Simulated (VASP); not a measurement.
# Fe (Fmmm) in VASP: single point with PBE

Aim: the single point of Fe with PBE.

All numbers are computed with VASP 6.6.1; they aren't measurements. Logs are shortened: lines on timing, memory, paths and dates and some standing lists are left out, and cuts for length are marked.

### Step 1. The cell of the first run

The structure is orthorhombic, space group Fmmm (No. 69). The conventional cell has a = 2.997 Å, b = 3.883 Å, c = 3.930 Å, α = 90.00°, β = 90.00°, γ = 90.00°. Fe (site symmetry mmm) has 14 Fe at 2.45 to 3.00 Å within 3.2 Å.

### Step 2. Single point, PBE, collinear spin, ferromagnetic start

Input file INCAR:

```
ALGO = Normal
EDIFF = 1E-6
ENCUT = 690
GGA = PE
GGA_COMPAT = False
ISIF = 2
ISMEAR = -1
ISPIN = 2
LASPH = True
LCHARG = False
LMAXMIX = 4
LORBIT = 11
LREAL = False
LWAVE = False
MAGMOM = 0.8
NBANDS = 18
NELM = 200
NUPDOWN = 0.8
PREC = Accurate
SIGMA = 0.05
```

Input file KPOINTS:

```
k-points
0
Gamma
  11 11 11
```

Input file POSCAR:

```
Fe
1.0
    0.0000000000      1.9417396906      1.9651051623
    1.4984397099      0.0000000000      1.9651051623
    1.4984397099      1.9417396906      0.0000000000
Fe
1
Direct
    0.0000000000      0.0000000000      0.0000000000
```

Potentials or basis: VASP PAW PBE potentials, release 64 (Fe_sv).

Started as:

```
cat potpaw_PBE.64/Fe_sv/POTCAR > POTCAR
mpirun -np 1 vasp_std > vasp.out
```

OUTCAR:

```text
EDIFF = 1E-6
   ENCUT = 690
   GGA = PE
   ISIF = 2
   ISMEAR = -1
   ISPIN = 2
   LASPH = True
   LORBIT = 11
   LREAL = False
   NELM = 200
   NUPDOWN = 0.8
   PREC = Accurate

 ion  position               nearest neighbor table
   1  0.000  0.000  0.000-

  LATTYP: Found a face centered orthorhombic cell.
 ALAT       =     2.9968794198
 B/A-ratio  =     1.2958410524
 C/A-ratio  =     1.3114342535

  Lattice vectors:

 A1 = (   0.0000000000,   1.9417396906,   1.9651051623)
 A2 = (   1.4984397099,   0.0000000000,   1.9651051623)
 A3 = (   1.4984397099,   1.9417396906,   0.0000000000)

Analysis of symmetry for initial positions (statically):
=====================================================================
 Subroutine PRICEL returns:
 Original cell was already a primitive cell.

 Routine SETGRP: Setting up the symmetry group for a
 face centered orthorhombic supercell.

 Subroutine GETGRP returns: Found  8 space group operations
 (whereof  8 operations were pure point group operations)
 out of a pool of  8 trial point group operations.

The static configuration has the point symmetry D_2h.

Analysis of symmetry for dynamics (positions and initial velocities):
=====================================================================
 Subroutine PRICEL returns:
 Original cell was already a primitive cell.

 Routine SETGRP: Setting up the symmetry group for a
 face centered orthorhombic supercell.

 Subroutine GETGRP returns: Found  8 space group operations
 (whereof  8 operations were pure point group operations)
 out of a pool of  8 trial point group operations.

The dynamic configuration has the point symmetry D_2h.

Analysis of structural, dynamic, and magnetic symmetry:
=====================================================================
 Subroutine PRICEL returns:
 Original cell was already a primitive cell.

 Routine SETGRP: Setting up the symmetry group for a
 face centered orthorhombic supercell.

 Subroutine GETGRP returns: Found  8 space group operations
 (whereof  8 operations were pure point group operations)
 out of a pool of  8 trial point group operations.

The overall configuration has the point symmetry D_2h.

 Subroutine INISYM returns: Found  8 space group operations
 (whereof  8 operations are pure point group operations),
 and found     1 'primitive' translations

----------------------------------------------------------------------------------------

                                     Primitive cell

  volume of cell :      11.4353

  direct lattice vectors                    reciprocal lattice vectors
[... 98 lines left out ...]
   EMIN   =  10.00;   EMAX   =-10.00  energy-range for DOS
   EFERMI =   0.00;   METHOD = LEGACY
   ISMEAR =    -1;   SIGMA  =   0.05  broadening in eV -4-tet -1-fermi 0-gaus
   EFERMI_NEDOS =   21; number of points for ismear=-14 and -15
   IALGO  =     38    algorithm
   IMIX   =      4    mixing-type and parameters
     AMIX     =   0.40;   BMIX     =  1.00
     AMIX_MAG =   1.60;   BMIX_MAG =  1.00
  volume/ion in A,a.u.               =      11.44        77.17
  Fermi-wavevector in a.u.,A,eV,Ry     =   1.831047  3.460177 45.616698  3.352733
  Thomas-Fermi vector in A             =   2.885384
   LORBIT       =     11    0 simple, 1 ext, 2 COOP (PROOUT), +10 PAW based schemes
   GGA     = PE    functional components
   LHFCALC =     F    Hartree Fock is set to
   AEXX    =    0.0000 exact exchange contribution
   IVDW    =     0    specifies the selected vdW correction
   LEPSILON=     F    determine dielectric tensor
   LRPA    =     F    only Hartree local field effects (RPA)
 spin polarized calculation
  energy-cutoff  :      690.00
  volume of cell :       11.44
 maximum number of plane-waves:       485
   NGX = 11   NGY = 11   NGZ = 11

 number of electron      15.9999993 magnetization       0.8000000

 Free energy of the ion-electron system (eV)
  ---------------------------------------------------
  ext. energy  EPLUGINS =         0.00000000
  ---------------------------------------------------
  free energy    TOTEN  =        -8.01545438 eV

  energy without entropy =       -7.99559509  energy(sigma->0) =       -8.00552473

 E-fermi :  12.2614     XC(G=0): -13.7043

 val. band max:       12.2582148634   @ k =  -0.3636   0.2727   0.0909
 cond. band min:      11.8665589753   @ k =  -0.3636   0.0000   0.0909
 fundamental gap:     -0.3916558881
 Fermi energy:        11.8662300200

 spin component 1

 k-point     1 :       0.0000    0.0000    0.0000
  band No.  band energies     occupation
      1     -75.5029      1.00000
      2     -41.3740      1.00000
      3     -41.2687      1.00000
      4     -41.2637      1.00000
      5       3.6075      1.00000
      6      10.1157      1.00000
[... 493 lines left out ...]
     17      47.9489      0.00000
     18      48.8013      0.00000

 [... further k-points ...]

 spin component 2

 k-point     1 :       0.0000    0.0000    0.0000
  band No.  band energies     occupation
      1     -74.5012      1.00000
      2     -40.3839      1.00000
      3     -40.3721      1.00000
      4     -40.1957      1.00000
      5       3.6146      1.00000
      6      10.5566      1.00000
[... 493 lines left out ...]
     17      48.2223      0.00000
     18      48.8728      0.00000

 [... further k-points ...]

------------------------ aborting loop because EDIFF is reached ----------------------------------------

  FORCE on cell =-STRESS in cart. coord.  units (eV):
  Direction    XX          YY          ZZ          XY          YZ          ZX
  --------------------------------------------------------------------------------------
  -------------------------------------------------------------------------------------
  Total       -0.6559004     -1.4934522     -1.7274756      0.0000000      0.0000000      0.0000000
  in kB      -91.8972261   -209.2453600   -242.0340313      0.0000000      0.0000000      0.0000000
  external PRESSURE =    -181.0588724 kB  Pullay stress =       0.0000000 kB

 VOLUME and BASIS-vectors are now :
 -----------------------------------------------------------------------------
  energy-cutoff  :      690.00
  volume of cell :       11.44
      direct lattice vectors                 reciprocal lattice vectors
     0.000000000  1.941739691  1.965105162    -0.333680426  0.257501045  0.254439309
     1.498439710  0.000000000  1.965105162     0.333680426 -0.257501045  0.254439309
     1.498439710  1.941739691  0.000000000     0.333680426  0.257501045 -0.254439309

 POSITION                                       TOTAL-FORCE (eV/Angst)
 -----------------------------------------------------------------------------------
      0.00000      0.00000      0.00000         0.000000     -0.000000     -0.000000
 -----------------------------------------------------------------------------------
    total drift:                               -0.000000      0.000000     -0.000000

  FREE ENERGIE OF THE ION-ELECTRON SYSTEM (eV)
  ---------------------------------------------------
  free  energy   TOTEN  =        -8.0154543762 eV

  energy  without entropy=       -7.9955950899  energy(sigma->0) =       -8.00552473

 total charge

# of ion       s       p       d       tot
------------------------------------------
    1        2.184   6.034   5.518  13.736

 magnetization (x)

# of ion       s       p       d       tot
------------------------------------------
    1       -0.001  -0.006   0.836   0.829
```

stdout:

```text
POSCAR found type information on POSCAR Fe
 POSCAR found :  1 types and       1 ions
 scaLAPACK will be used
 LDA part: xc-table for (Slater+PW92), standard interpolation
 POSCAR, INCAR and KPOINTS ok, starting setup
 FFT: planning ... GRIDC
 FFT: planning ... GRID_SOFT
 FFT: planning ... GRID
 WAVECAR not read
 entering main loop
```

Run time: 68 s. Hardware: 1 thread of Intel Xeon Platinum 8259CL at 2.50GHz (Skylake/Cascade Lake), shared host; peak memory 0.22 GiB.

Results:

| Item | Value |
| --- | --- |
| Free energy | -8.0155 eV |
| Pressure | -18.1 GPa |
| Net moment | 0.80 μB per cell |
| Site moments | Fe +0.83 μB |
| Valence electrons inside the program's atomic spheres | Fe 13.74 |

Stress tensor (GPa, compression positive):
```
 -9.19   0.00   0.00
  0.00 -20.92   0.00
  0.00   0.00 -24.20
```

Caveat: the stress differs along the axes, from -24 to -9 GPa; the total moment is fixed, so each spin has its own Fermi level and the state may be an excited one.
